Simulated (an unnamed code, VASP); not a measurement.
**One calculation of Sn2F, two programs**

```
Sn F
1.0
     4.92080    0.00000    0.00000
    -2.46040    4.26154    0.00000
     0.00000    0.00000    3.18258
Sn F
2 1
Direct
  0.66667 0.33333 0.50000
  0.33333 0.66667 0.50000
  0.00000 0.00000 0.00000
```

Change from the starting cell: species swapped into the EuGa2 type (P6/mmm, No. 191).

Alike in both runs: task relaxation of cell and atoms; functional PBE; k mesh 12 × 12 × 14; occupations gaussian, width 0.1 eV; no spin polarisation.

```csv
,VASP,unnamed code
version,VASP 6.6.1,unnamed code
potentials or method,"VASP PAW PBE potentials, release 64 (Sn_d, F)","scalar-relativistic, plane waves, PAW"
plane-wave cutoff (eV),600,420
valence electrons in the cell,35,35
```

The unnamed code gave:

| Item | Value |
| --- | --- |
| gap on the k mesh at the Fermi level, each at its own relaxed structure (eV) | none |
| relaxed volume (Å³/atom) | 22.13 |
| relaxed length of the cell vector where the two differ most in proportion (Å) | 3.150 |

Question: Which values does VASP return?

Answer: gap on the k mesh at the Fermi level, each at its own relaxed structure (eV): none; relaxed volume (Å³/atom): 22.08; relaxed length of the cell vector where the two differ most in proportion (Å): 3.144.

A gap of «none» marks a metal or a gap that the smearing closes.

How long it took:

- unnamed code: 69 s of wall time on 1 thread of an Arm Neoverse V1, started by `dft run input.yaml --threads 1 --pin off --max-ram 2560MiB --backend cpu --events-out ev --progress --plain --runs-dir out`.

Each time is that of a single run on a shared host, so it is rough. The unnamed code's time covers its whole relaxation, of 5 steps. The unnamed code was a development build.
